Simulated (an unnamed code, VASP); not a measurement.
**One calculation of Ge3N4, two programs**

```
CELL_PARAMETERS angstrom
0.00000 4.15455 4.15455
4.15455 0.00000 4.15455
4.15455 4.15455 0.00000
ATOMIC_POSITIONS crystal
Ge 0.12500 0.12500 0.12500
Ge 0.62500 0.12500 0.12500
Ge 0.12500 0.12500 0.62500
Ge 0.12500 0.62500 0.12500
Ge 0.50000 0.50000 0.50000
Ge 0.75000 0.75000 0.75000
N 0.88320 0.88320 0.88320
N 0.89960 0.36680 0.36680
N 0.88320 0.88320 0.35040
N 0.36680 0.89960 0.36680
N 0.35040 0.88320 0.88320
N 0.36680 0.36680 0.36680
N 0.88320 0.35040 0.88320
N 0.36078 0.37282 0.90562
```

Alike in both runs: task electric field gradients; functional PBE; k mesh 6 × 6 × 6; occupations fermi-dirac, width 0.02 eV; no spin polarisation.

```csv
,VASP,unnamed code
version,VASP 6.6.1,unnamed code
potentials or method,"VASP PAW PBE potentials, release 64 (Ge_d, N)","plane-wave PAW, scalar-relativistic"
plane-wave cutoff (eV),520,420
valence electrons in the cell,124,124
```

The unnamed code gave:

- gap on the k mesh at the Fermi level (eV): 1.88
- pressure (GPa): 0.5
- traceless stress, the component that is largest in VASP (GPa): 0.30
- rms of the force components (eV/Å): 0.152
- size of Vzz on the site where it differs most (V/Å²): 43.4

**Question.** Estimate VASP's values.

**Answer.** gap on the k mesh at the Fermi level (eV): 1.89; pressure (GPa): 0.4; traceless stress, the component that is largest in VASP (GPa): 0.29; rms of the force components (eV/Å): 0.153; size of Vzz on the site where it differs most (V/Å²): 41.8.

Atom by atom the forces differ by 0.008 eV/Å (rms over components). With one functional, cell and mesh, what is left measures potentials, basis and numerics.

Cost of the runs:

|  | VASP | unnamed code |
| --- | --- | --- |
| wall time | not given | 60 s |
| run on | 4 cores (one MPI rank each) | 1 thread |
| processor | Intel Xeon 6975P-C (Granite Rapids) | Intel Xeon 6975P-C (Granite Rapids) |
| launch command | `mpirun -np 4 vasp_std > vasp.out` | `dft run input.yaml --threads 1 --pin off --max-ram 3072MiB --backend cpu --events-out ev --progress --plain --runs-dir out` |

Each run was timed once on a shared host, so it is rough. A run may also have computed things that aren't shown. The unnamed code was a development build.
